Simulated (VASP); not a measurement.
# AlAs (F-43m) in VASP: further runs, part 2 of 2

VASP 6.6.1. Earlier steps stand in the parts before.

## 4. Single point, PBE (the cell strained)

File INCAR:

```
PREC = Accurate ; ENCUT = 500
EDIFF = 1E-6 ; ISMEAR = 0
SIGMA = 0.05 ; LREAL = False
LASPH = True ; NELM = 120
ALGO = Normal ; ISIF = 2
LWAVE = False ; LCHARG = False
GGA = PE ; NBANDS = 11
GGA_COMPAT = False
```

File KPOINTS:

```
regular mesh
0
Gamma
  8 8 8
```

File POSCAR:

```
AlAs
1.0
    0.0000000000      2.8158605284      2.8158605284
    2.8158605284      0.0000000000      2.8158605284
    2.8158605284      2.8158605284      0.0000000000
Al As
1 1
Direct
    0.0000000000      0.0000000000      0.0000000000
    0.7500000000      0.7500000000      0.7500000000
```

Potentials or basis: VASP PAW PBE potentials, release 64 (Al, As).

The run is started by

```
cat potpaw_PBE.64/Al/POTCAR potpaw_PBE.64/As/POTCAR > POTCAR
mpirun -np 1 vasp_std > vasp.out
```

OUTCAR:

```text
PREC = Accurate
   ENCUT = 500
   EDIFF = 1E-6
   ISMEAR = 0
   LREAL = False
   LASPH = True
   NELM = 120
   ISIF = 2
   GGA = PE

 ion  position               nearest neighbor table
   1  0.000  0.000  0.000-   2 2.44   2 2.44   2 2.44   2 2.44
   2  0.750  0.750  0.750-   1 2.44   1 2.44   1 2.44   1 2.44

  LATTYP: Found a face centered cubic cell.
 ALAT       =     5.6317210568

  Lattice vectors:

 A1 = (   0.0000000000,   2.8158605284,   2.8158605284)
 A2 = (   2.8158605284,   0.0000000000,   2.8158605284)
 A3 = (   2.8158605284,   2.8158605284,   0.0000000000)

Analysis of symmetry for initial positions (statically):
=====================================================================
 Subroutine PRICEL returns:
 Original cell was already a primitive cell.

 Routine SETGRP: Setting up the symmetry group for a
 face centered cubic supercell.

 Subroutine GETGRP returns: Found 24 space group operations
 (whereof 24 operations were pure point group operations)
 out of a pool of 48 trial point group operations.

The static configuration has the point symmetry T_d .

Analysis of symmetry for dynamics (positions and initial velocities):
=====================================================================
 Subroutine PRICEL returns:
 Original cell was already a primitive cell.

 Routine SETGRP: Setting up the symmetry group for a
 face centered cubic supercell.

 Subroutine GETGRP returns: Found 24 space group operations
 (whereof 24 operations were pure point group operations)
 out of a pool of 48 trial point group operations.

The dynamic configuration has the point symmetry T_d .

 Subroutine INISYM returns: Found 24 space group operations
 (whereof 24 operations are pure point group operations),
 and found     1 'primitive' translations

----------------------------------------------------------------------------------------

                                     Primitive cell

  volume of cell :      44.6543

  direct lattice vectors                    reciprocal lattice vectors
     0.000000000  2.815860528  2.815860528    -0.177565613  0.177565613  0.177565613
     2.815860528  0.000000000  2.815860528     0.177565613 -0.177565613  0.177565613
     2.815860528  2.815860528  0.000000000     0.177565613  0.177565613 -0.177565613

  length of vectors
     3.982228149  3.982228149  3.982228149     0.307552663  0.307552663  0.307552663

  position of ions in fractional coordinates (direct lattice)
     0.000000000  0.000000000  0.000000000
     0.750000000  0.750000000  0.750000000

  ion indices of the primitive-cell ions
   primitive index   ion index
                 1           1
                 2           2

----------------------------------------------------------------------------------------

 KPOINTS: regular mesh

Automatic generation of k-mesh.
 Grid dimensions read from file:
 generate k-points for:    8    8    8

 Generating k-lattice:

  Cartesian coordinates                     Fractional coordinates (reciprocal lattice)
    -0.022195702  0.022195702  0.022195702     0.125000000  0.000000000  0.000000000
     0.022195702 -0.022195702  0.022195702     0.000000000  0.125000000  0.000000000
     0.022195702  0.022195702 -0.022195702     0.000000000  0.000000000  0.125000000

  Length of vectors
     0.038444083  0.038444083  0.038444083

  Shift w.r.t. Gamma in fractional coordinates (k-lattice)
     0.000000000  0.000000000  0.000000000

 Subroutine IBZKPT returns following result:
 ===========================================

 Found     29 irreducible k-points:

 Following reciprocal coordinates:
            Coordinates               Weight
  0.000000  0.000000  0.000000      1.000000
  0.125000  0.000000  0.000000      8.000000
  0.250000  0.000000  0.000000      8.000000
  0.375000  0.000000  0.000000      8.000000
  0.500000  0.000000  0.000000      4.000000
  0.125000  0.125000  0.000000      6.000000
[... 16 lines left out ...]
  0.500000  0.250000  0.125000     48.000000
 -0.375000  0.250000  0.125000     24.000000
 [... further k-points ...]
   k-points           NKPTS =     29   k-points in BZ     NKDIM =     29   number of bands    NBANDS=     11
   number of dos      NEDOS =    301   number of ions     NIONS =      2
   total plane-waves  NPLWV =  27000
   dimension x,y,z NGX =    30 NGY =   30 NGZ =   30
   dimension x,y,z NGXF=    60 NGYF=   60 NGZF=   60
   ions per type =               1   1
   NGX,Y,Z   is equivalent  to a cutoff of  12.52, 12.52, 12.52 a.u.
   NGXF,Y,Z  is equivalent  to a cutoff of  25.05, 25.05, 25.05 a.u.
 SYSTEM =  unknown system
   PREC   = accura    normal or accurate (medium, high low for compatibility)
   ISTART =      0    job   : 0-new  1-cont  2-samecut
   ICHARG =      2    charge: 1-file 2-atom 10-const
   ISPIN  =      1    spin polarized calculation?
   LNONCOLLINEAR =      F non collinear calculations
   LSORBIT =      F    spin-orbit coupling
   LASPH  =      T    aspherical Exc in radial PAW
   ENCUT  =  500.0 eV  36.75 Ry    6.06 a.u.   7.26  7.26  7.26*2*pi/ulx,y,z
   NELM   =    120;   NELMIN=  2; NELMDL= -5     # of ELM steps
   EDIFF  = 0.1E-05   stopping-criterion for ELM
   LREAL  =      F    real-space projection
   EDIFFG = 0.1E-04   stopping-criterion for IOM
   NSW    =      0    number of steps for IOM
   IBRION =     -1    ionic relax: 0-MD 1-quasi-New 2-CG
   NFREE  =      0    steps in history (QN), initial steepest desc. (CG)
   ISIF   =      2    stress and relaxation
   ISYM   =      2    0-nonsym 1-usesym 2-fastsym
   POTIM  = 0.5000    time-step for ionic-motion
   TEBEG  =    0.0;   TEEND  =   0.0 temperature during run
   PSTRESS=    0.0 pullay stress
   NELECT =       8.0000    total number of electrons
   NUPDOWN=      -1.0000    fix difference up-down
   EMIN   =  10.00;   EMAX   =-10.00  energy-range for DOS
   EFERMI =   0.00;   METHOD = LEGACY
   ISMEAR =     0;   SIGMA  =   0.05  broadening in eV -4-tet -1-fermi 0-gaus
   EFERMI_NEDOS =   21; number of points for ismear=-14 and -15
   IALGO  =     38    algorithm
   IMIX   =      4    mixing-type and parameters
     AMIX     =   0.40;   BMIX     =  1.00
     AMIX_MAG =   1.60;   BMIX_MAG =  1.00
  volume/ion in A,a.u.               =      22.33       150.67
  Fermi-wavevector in a.u.,A,eV,Ry     =   0.922891  1.744011 11.588457  0.851728
  Thomas-Fermi vector in A             =   2.048467
   LORBIT       =      0    0 simple, 1 ext, 2 COOP (PROOUT), +10 PAW based schemes
   GGA     = PE    functional components
   LHFCALC =     F    Hartree Fock is set to
   AEXX    =    0.0000 exact exchange contribution
   IVDW    =     0    specifies the selected vdW correction
   LEPSILON=     F    determine dielectric tensor
   LRPA    =     F    only Hartree local field effects (RPA)
 non-spin polarized calculation
 Gauss-broadening in eV      SIGMA  =   0.05
  energy-cutoff  :      500.00
  volume of cell :       44.65
 maximum number of plane-waves:      1158
 NGX is ok and might be reduce to    30
   NGX = 15   NGY = 15   NGZ = 15

 number of electron       8.0000001 magnetization

 Free energy of the ion-electron system (eV)
  ---------------------------------------------------
  ext. energy  EPLUGINS =         0.00000000
  ---------------------------------------------------
  free energy    TOTEN  =        -9.35864584 eV

  energy without entropy =       -9.35864584  energy(sigma->0) =       -9.35864584

 E-fermi :   4.2856     XC(G=0):  -9.1020

 val. band max:        4.0218793995   @ k =   0.0000   0.0000   0.0000
 cond. band min:       5.4290427874   @ k =   0.5000   0.5000   0.0000
 fundamental gap:      1.4071633880
 Fermi energy:         4.2855668271

 k-point     1 :       0.0000    0.0000    0.0000
  band No.  band energies     occupation
      1      -7.9305      2.00000
      2       4.0219      2.00000
      3       4.0219      2.00000
      4       4.0219      2.00000
      5       6.2067      0.00000
      6       8.3355      0.00000
      7       8.3355      0.00000
      8       8.3355      0.00000
      9      12.9769      0.00000
     10      13.0634      0.00000
     11      13.0634      0.00000
[... 309 lines left out ...]
 k-point    24 :      -0.3750    0.2500    0.1250
  band No.  band energies     occupation
      1      -6.2035      2.00000
      2      -1.2981      2.00000
      3       1.2922      2.00000
      4       2.4530      2.00000
      5       7.7270      0.00000
      6       8.2846      0.00000
      7      10.7648      0.00000
      8      11.7278      0.00000
      9      12.4465      0.00000
     10      15.1003      0.00000
     11      16.4200      0.00000

 [... further k-points ...]
[... 5 lines left out ...]
  --------------------------------------------------------------------------------------
  -------------------------------------------------------------------------------------
  Total        1.1235886      1.1235886      1.1235886      0.0000000     -0.0000000     -0.0000000
  in kB       40.3138688     40.3138688     40.3138688      0.0000000     -0.0000000     -0.0000000
  external PRESSURE =      40.3138688 kB  Pullay stress =       0.0000000 kB

 VOLUME and BASIS-vectors are now :
 -----------------------------------------------------------------------------
  energy-cutoff  :      500.00
  volume of cell :       44.65
      direct lattice vectors                 reciprocal lattice vectors
     0.000000000  2.815860528  2.815860528    -0.177565613  0.177565613  0.177565613
     2.815860528  0.000000000  2.815860528     0.177565613 -0.177565613  0.177565613
     2.815860528  2.815860528  0.000000000     0.177565613  0.177565613 -0.177565613

 POSITION                                       TOTAL-FORCE (eV/Angst)
 -----------------------------------------------------------------------------------
      0.00000      0.00000      0.00000        -0.000000     -0.000000     -0.000000
      4.22379      4.22379      4.22379         0.000000      0.000000      0.000000
 -----------------------------------------------------------------------------------
    total drift:                               -0.000000     -0.000000      0.000000

  FREE ENERGIE OF THE ION-ELECTRON SYSTEM (eV)
  ---------------------------------------------------
  free  energy   TOTEN  =        -9.3586458357 eV

  energy  without entropy=       -9.3586458357  energy(sigma->0) =       -9.35864584
```

Run time: 10 s. Hardware: 1 thread of Intel Xeon 6975P-C (Granite Rapids), shared host; peak memory 0.16 GiB.

What came out:

```
Free energy            : -9.3586 eV
Pressure               : 4.0 GPa
Band gap on the k mesh : 1.41 eV (least direct gap 2.18 eV)
```

Levels at points of the mesh, in eV from the valence-band top:
```csv
k point,band 2,band 3,band 4,band 5,band 6,band 7
"(0.00, 0.00, 0.00)",0.00,0.00,0.00,2.18,4.31,4.31
"(0.50, 0.00, 0.00)",-5.64,-0.84,-0.84,2.20,4.69,4.69
"(0.50, 0.50, 0.00)",-5.49,-2.21,-2.21,1.41,2.29,10.46
```

Caveat: the cell differs from its parent crystal (the cell strained); the cell stands under pressure.

## 5. Single point, PBE (the cell strained)

File INCAR:

```
  PREC = Accurate
  ENCUT = 500
  EDIFF = 1E-6
  ISMEAR = 0
  SIGMA = 0.05
  LREAL = False
  LASPH = True
  NELM = 120
  ALGO = Normal
  ISIF = 2
  LWAVE = False
  LCHARG = False
  GGA = PE
  NBANDS = 11
  GGA_COMPAT = False
```

KPOINTS is that of step 4.

File POSCAR:

```
AlAs
1.0
    0.0000000000      2.8874526297      2.8874526297
    2.8874526297      0.0000000000      2.8874526297
    2.8874526297      2.8874526297      0.0000000000
Al As
1 1
Direct
    0.0000000000      0.0000000000      0.0000000000
    0.7500000000      0.7500000000      0.7500000000
```

The run is started by

```
cat potpaw_PBE.64/Al/POTCAR potpaw_PBE.64/As/POTCAR > POTCAR
mpirun -np 1 vasp_std > vasp.out
```

It took 8.1 s on 1 thread of Intel Xeon 6975P-C (Granite Rapids), shared host; peak memory 0.16 GiB.

It converged, with:

```yaml
Free_energy: -9.3834 eV
Pressure: -1.4 GPa
Band_gap_on_the_k_mesh: 1.53 eV (least direct gap 1.59 eV)
```

Levels at points of the mesh, in eV from the valence-band top:
```csv
k point,band 1,band 2,band 3,band 4,band 5,band 6,band 7,band 8
"(0.00, 0.00, 0.00)",-11.54,0.00,0.00,0.00,1.59,4.19,4.19,4.19
"(0.50, 0.00, 0.00)",-10.25,-5.32,-0.78,-0.78,1.92,4.63,4.63,7.63
"(0.50, 0.50, 0.00)",-9.76,-5.23,-2.04,-2.04,1.53,2.28,9.87,9.87
```

Caveat: the cell differs from its parent crystal (the cell strained).

## 6. The runs side by side

```csv
cell,gap on the mesh (eV),pressure (GPa)
"a = 3.949 Å, angles 60.0°, 2 atoms",1.36,6.3
"a = 4.016 Å, angles 60.0°, 2 atoms",1.45,2.0
"a = 3.982 Å, angles 60.0°, 2 atoms",1.41,4.0
"a = 4.083 Å, angles 60.0°, 2 atoms",1.53,-1.4
```

Alike in all rows: task single point; level PBE; potentials or basis VASP PAW PBE potentials, release 64 (Al, As); no spin polarisation; k mesh 8 × 8 × 8; cutoff (eV) 500; smearing gaussian 0.05 eV.

Caveats: the cell stands under pressure (at least some runs).

Total energies depend on the potentials used, so only differences within one code and one set of settings carry meaning.
